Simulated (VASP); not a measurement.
PrScO:

```
Pr Sc O
1.0
     4.42169    0.00000    0.00000
    -2.21085    3.82930    0.00000
     0.00000    0.00000    6.93279
Pr Sc O
2 2 2
Direct
  0.33333 0.66667 0.25000
  0.66667 0.33333 0.75000
  0.33333 0.66667 0.75000
  0.66667 0.33333 0.25000
  0.00000 0.00000 0.50000
  0.00000 0.00000 0.00000
```

The cell was generated, and may not be a known phase.

| Item | Value |
| --- | --- |
| Program | VASP 6.6.1 |
| Task | relaxation of cell and atoms |
| Functional | PBE |
| Potentials or basis | VASP PAW PBE potentials, release 64 (Pr_3, Sc_sv, O), 4f in core |
| Cutoff | 600 eV |
| k mesh | 4 × 4 × 3 |
| Occupations | gaussian, width 0.2 eV |
| Spin | no spin polarisation |

At the start: pressure 0.2 GPa; volume 19.56 Å³/atom.

**Question.** How do energy, volume and symmetry change on relaxing?

**Answer.** Over 5 steps the energy falls by 225.5 meV/atom and the volume is 18.90 Å³/atom (-3.4 %); space group P6_3/mmc (No. 194, to 0.1 Å) before and after.

Step by step:
```tsv
step	energy change (eV)	largest force (eV/Å)	pressure (GPa)	volume (Å³)
1	0.0000	0.0000	0.24	117.39
2	-1.2372	0.0000	-1.93	117.05
3	-1.3338	0.0000	-1.58	116.66
4	-1.3362	0.0000	-1.48	116.59
5	-1.3532	0.0000	-0.28	113.41
```

Final structure:
```
CELL_PARAMETERS angstrom
4.67070 0.00000 0.00000
-2.33535 4.04495 0.00000
0.00000 0.00000 6.00275
ATOMIC_POSITIONS crystal
Pr 0.33333 0.66667 0.25000
Pr 0.66667 0.33333 0.75000
Sc 0.33333 0.66667 0.75000
Sc 0.66667 0.33333 0.25000
O 0.00000 0.00000 0.50000
O 0.00000 0.00000 0.00000
```

Caveat: the k points lie up to 0.39 Å⁻¹ apart in the final cell; the run has no spin polarisation.

The PBE cell relaxation behind this (6 atoms in its input) took 1.8 min of wall time on one MPI rank of Intel Xeon 6975P-C (Granite Rapids). Launch command: `mpirun -np 1 vasp_std > vasp.out`. The host was shared with other jobs, which can slow a run.
